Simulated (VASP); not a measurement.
# SiS4 (Pm-3m) in VASP: notebook, part 2 of 2

VASP 6.6.1.

## 3. Relaxation of cell and atoms, PBE

This run uses another cell than the first one, of 18.22 Å³/atom.

INCAR

```
SYSTEM = SiS4
PREC = Accurate
ENCUT = 500
EDIFF = 1E-7
ISMEAR = 0
SIGMA = 0.1
LREAL = .False.
LASPH = .True.
NELM = 120
ALGO = Normal
ISIF = 3
LWAVE = .False.
LCHARG = .False.
GGA = PE
IBRION = 2
NSW = 100
EDIFFG = -0.01
GGA_COMPAT = .False.
NELMIN = 4
```

KPOINTS

```
Automatic mesh
0
Gamma
  8 8 8
  0 0 0
```

POSCAR

```
SiS4
1.0
    4.4994013260      0.0000000000      0.0000000000
    0.0000000000      4.4994013260      0.0000000000
    0.0000000000      0.0000000000      4.4994013260
Si S
1 4
Direct
    0.5000000000      0.5000000000      0.5000000000
    0.0000000000      0.5000000000      0.5000000000
    0.5000000000      0.0000000000      0.5000000000
    0.5000000000      0.5000000000      0.0000000000
    0.0000000000      0.0000000000      0.0000000000
```

Potentials or basis: VASP PAW PBE potentials, release 64 (Si, S).

The run is started by

```console
$ cat potpaw_PBE.64/Si/POTCAR potpaw_PBE.64/S/POTCAR > POTCAR
$ mpirun -np 1 vasp_std > vasp.out
```

OUTCAR:

```text
SYSTEM = SiS4
   PREC = Accurate
   ENCUT = 500
   EDIFF = 1E-7
   ISMEAR = 0
   LREAL = .False.
   LASPH = .True.
   NELM = 120
   ISIF = 3
   GGA = PE
   IBRION = 2
   NSW = 100
   EDIFFG = -0.01
   NELMIN = 4

 ion  position               nearest neighbor table
   1  0.500  0.500  0.500-   2 2.25   3 2.25   4 2.25   4 2.25   3 2.25   2 2.25
   2  0.000  0.500  0.500-   1 2.25   1 2.25
   3  0.500  0.000  0.500-   1 2.25   1 2.25
   4  0.500  0.500  0.000-   1 2.25   1 2.25
   5  0.000  0.000  0.000-

  LATTYP: Found a simple cubic cell.
 ALAT       =     4.4994013260

  Lattice vectors:

 A1 = (   4.4994013260,   0.0000000000,   0.0000000000)
 A2 = (   0.0000000000,   4.4994013260,   0.0000000000)
 A3 = (   0.0000000000,   0.0000000000,   4.4994013260)

Analysis of symmetry for initial positions (statically):
=====================================================================
 Subroutine PRICEL returns:
 Original cell was already a primitive cell.

 Routine SETGRP: Setting up the symmetry group for a
 simple cubic supercell.

 Subroutine GETGRP returns: Found 48 space group operations
 (whereof 48 operations were pure point group operations)
 out of a pool of 48 trial point group operations.

The static configuration has the point symmetry O_h .

Analysis of symmetry for dynamics (positions and initial velocities):
=====================================================================
 Subroutine PRICEL returns:
 Original cell was already a primitive cell.

 Routine SETGRP: Setting up the symmetry group for a
 simple cubic supercell.

 Subroutine GETGRP returns: Found 48 space group operations
 (whereof 48 operations were pure point group operations)
 out of a pool of 48 trial point group operations.

The dynamic configuration has the point symmetry O_h .

 Subroutine INISYM returns: Found 48 space group operations
 (whereof 48 operations are pure point group operations),
 and found     1 'primitive' translations

----------------------------------------------------------------------------------------

                                     Primitive cell

  volume of cell :      91.0886

  direct lattice vectors                    reciprocal lattice vectors
     4.499401326  0.000000000  0.000000000     0.222251790  0.000000000  0.000000000
     0.000000000  4.499401326  0.000000000     0.000000000  0.222251790  0.000000000
     0.000000000  0.000000000  4.499401326     0.000000000  0.000000000  0.222251790

  length of vectors
     4.499401326  4.499401326  4.499401326     0.222251790  0.222251790  0.222251790

  position of ions in fractional coordinates (direct lattice)
     0.500000000  0.500000000  0.500000000
     0.000000000  0.500000000  0.500000000
     0.500000000  0.000000000  0.500000000
[... 120 lines left out ...]
   NGX = 17   NGY = 17   NGZ = 17

--------------------------------------- Ionic step        1  -------------------------------------------

 number of electron      28.0000003 magnetization

 Free energy of the ion-electron system (eV)
  ---------------------------------------------------
  ext. energy  EPLUGINS =         0.00000000
  ---------------------------------------------------
  free energy    TOTEN  =       -18.38532945 eV

  energy without entropy =      -18.35897425  energy(sigma->0) =      -18.37215185

------------------------ aborting loop because EDIFF is reached ----------------------------------------

  FORCE on cell =-STRESS in cart. coord.  units (eV):
  Direction    XX          YY          ZZ          XY          YZ          ZX
  --------------------------------------------------------------------------------------
  -------------------------------------------------------------------------------------
  Total       -0.3361294     -0.3361294     -0.3361294      0.0000000     -0.0000000      0.0000000
  in kB       -5.9122521     -5.9122521     -5.9122521      0.0000000     -0.0000000      0.0000000
  external PRESSURE =      -5.9122521 kB  Pullay stress =       0.0000000 kB

 VOLUME and BASIS-vectors are now :
 -----------------------------------------------------------------------------
  energy-cutoff  :      500.00
  volume of cell :       91.09
      direct lattice vectors                 reciprocal lattice vectors
     4.499401326  0.000000000  0.000000000     0.222251790  0.000000000  0.000000000
     0.000000000  4.499401326  0.000000000     0.000000000  0.222251790  0.000000000
     0.000000000  0.000000000  4.499401326     0.000000000  0.000000000  0.222251790

 POSITION                                       TOTAL-FORCE (eV/Angst)
 -----------------------------------------------------------------------------------
      2.24970      2.24970      2.24970         0.000000      0.000000      0.000000
      0.00000      2.24970      2.24970         0.000000      0.000000      0.000000
      2.24970      0.00000      2.24970         0.000000      0.000000      0.000000
      2.24970      2.24970      0.00000         0.000000      0.000000      0.000000
      0.00000      0.00000      0.00000         0.000000      0.000000      0.000000
 -----------------------------------------------------------------------------------
    total drift:                                0.000000      0.000000      0.000000

  FREE ENERGIE OF THE ION-ELECTRON SYSTEM (eV)
  ---------------------------------------------------
  free  energy   TOTEN  =       -18.3853294455 eV

  energy  without entropy=      -18.3589742497  energy(sigma->0) =      -18.37215185

--------------------------------------- Ionic step        2  -------------------------------------------

 number of electron      28.0000004 magnetization

 Free energy of the ion-electron system (eV)
  ---------------------------------------------------
  ext. energy  EPLUGINS =         0.00000000
  ---------------------------------------------------
  free energy    TOTEN  =       -18.38682655 eV

  energy without entropy =      -18.36074902  energy(sigma->0) =      -18.37378779

 E-fermi :   5.5809     XC(G=0): -10.2404

 val. band max:        5.5672605639   @ k =   0.3750   0.2500   0.1250
 cond. band min:       5.5872072869   @ k =   0.5000   0.0000   0.0000
 fundamental gap:      0.0199467230
 Fermi energy:         5.5808668911

 k-point     1 :       0.0000    0.0000    0.0000
  band No.  band energies     occupation
      1     -10.1868      2.00000
      2      -6.2245      2.00000
      3      -6.2245      2.00000
      4      -5.8557      2.00000
      5      -1.3459      2.00000
      6      -1.3459      2.00000
[... 481 lines left out ...]
      5      -3.2499      2.00000
      6       0.1822      2.00000
[... 10 lines left out ...]
     17       8.4482      0.00000
     18       9.1930      0.00000

 [... further k-points ...]

------------------------ aborting loop because EDIFF is reached ----------------------------------------

  FORCE on cell =-STRESS in cart. coord.  units (eV):
  Direction    XX          YY          ZZ          XY          YZ          ZX
  --------------------------------------------------------------------------------------
  -------------------------------------------------------------------------------------
  Total        0.0305016      0.0305016      0.0305016     -0.0000000     -0.0000000      0.0000000
  in kB        0.5417530      0.5417530      0.5417530     -0.0000000     -0.0000000      0.0000000
  external PRESSURE =       0.5417530 kB  Pullay stress =       0.0000000 kB

 VOLUME and BASIS-vectors are now :
 -----------------------------------------------------------------------------
  energy-cutoff  :      500.00
  volume of cell :       90.21
      direct lattice vectors                 reciprocal lattice vectors
     4.484809069 -0.000000000  0.000000000     0.222974933 -0.000000000 -0.000000000
     0.000000000  4.484809069  0.000000000     0.000000000  0.222974933  0.000000000
     0.000000000 -0.000000000  4.484809069    -0.000000000 -0.000000000  0.222974933

 POSITION                                       TOTAL-FORCE (eV/Angst)
 -----------------------------------------------------------------------------------
      2.24240      2.24240      2.24240        -0.000000      0.000000     -0.000000
      0.00000      2.24240      2.24240         0.000000      0.000000      0.000000
      2.24240     -0.00000      2.24240        -0.000000     -0.000000     -0.000000
      2.24240      2.24240      0.00000        -0.000000      0.000000     -0.000000
      0.00000      0.00000      0.00000        -0.000000      0.000000     -0.000000
 -----------------------------------------------------------------------------------
    total drift:                                0.000000      0.000000      0.000000

  FREE ENERGIE OF THE ION-ELECTRON SYSTEM (eV)
  ---------------------------------------------------
  free  energy   TOTEN  =       -18.3868265514 eV

  energy  without entropy=      -18.3607490219  energy(sigma->0) =      -18.37378779

 reached required accuracy - stopping structural energy minimisation
```

OSZICAR:

```text
N       E                     dE             d eps       ncg     rms          rms(c)
DAV:   1     0.131316519289E+03    0.13132E+03   -0.12182E+04  1260   0.130E+03
DAV:   2    -0.104260439606E+02   -0.14174E+03   -0.14003E+03  1824   0.216E+02
DAV:   3    -0.184243931444E+02   -0.79983E+01   -0.77708E+01  1480   0.555E+01
[... 16 lines left out ...]
DAV:   4    -0.183868487849E+02    0.48179E-04   -0.51682E-04  1578   0.930E-02    0.622E-02
DAV:   5    -0.183868190042E+02    0.29781E-04   -0.16673E-04  1316   0.508E-02    0.395E-02
DAV:   6    -0.183868236887E+02   -0.46844E-05   -0.14174E-05  1332   0.234E-02    0.166E-02
DAV:   7    -0.183868265253E+02   -0.28366E-05   -0.12331E-06  1342   0.617E-03    0.375E-03
DAV:   8    -0.183868265514E+02   -0.26165E-07   -0.15751E-07   702   0.201E-03
   2 F= -.18386827E+02 E0= -.18373788E+02  d E =-.149711E-02
```

Run time: 76 s. Hardware: 1 thread of Intel Xeon 8259CL, shared host; peak memory 0.23 GiB.

Results:

```yaml
Free_energy: -18.3868 eV
Relaxed_volume: 18.04 Å³/atom
Relaxed_cell: a = 4.485 Å, b = 4.485 Å, c = 4.485 Å, α = 90.00°, β = 90.00°, γ = 90.00°
Space_group_after_relaxing_to_0.1_Å: Pm-3m (No. 221)
Energy_gained_by_relaxing: 0.3 meV/atom
Ionic_steps: 2
Pressure_after_relaxing: 0.1 GPa
Band_gap_on_the_k_mesh: zero (bands 14 and 15 overlap by 1.07 eV)
```

Step by step:
| step | energy change (eV) | largest force (eV/Å) | pressure (GPa) | volume (Å³) |
| --- | --- | --- | --- | --- |
| 1 | 0.0000 | 0.0000 | -0.59 | 91.09 |
| 2 | -0.0015 | 0.0000 | 0.05 | 90.21 |

Final structure:
```xyz
5
Lattice="4.4848 0.0000 0.0000 0.0000 4.4848 0.0000 0.0000 0.0000 4.4848" Properties=species:S:1:pos:R:3 pbc="T T T"
Si    2.2424    2.2424    2.2424
S     0.0000    2.2424    2.2424
S     2.2424    0.0000    2.2424
S     2.2424    2.2424    0.0000
S     0.0000    0.0000    0.0000
```

The gap in the log of VASP goes by the Fermi energy; the results here count the filled bands.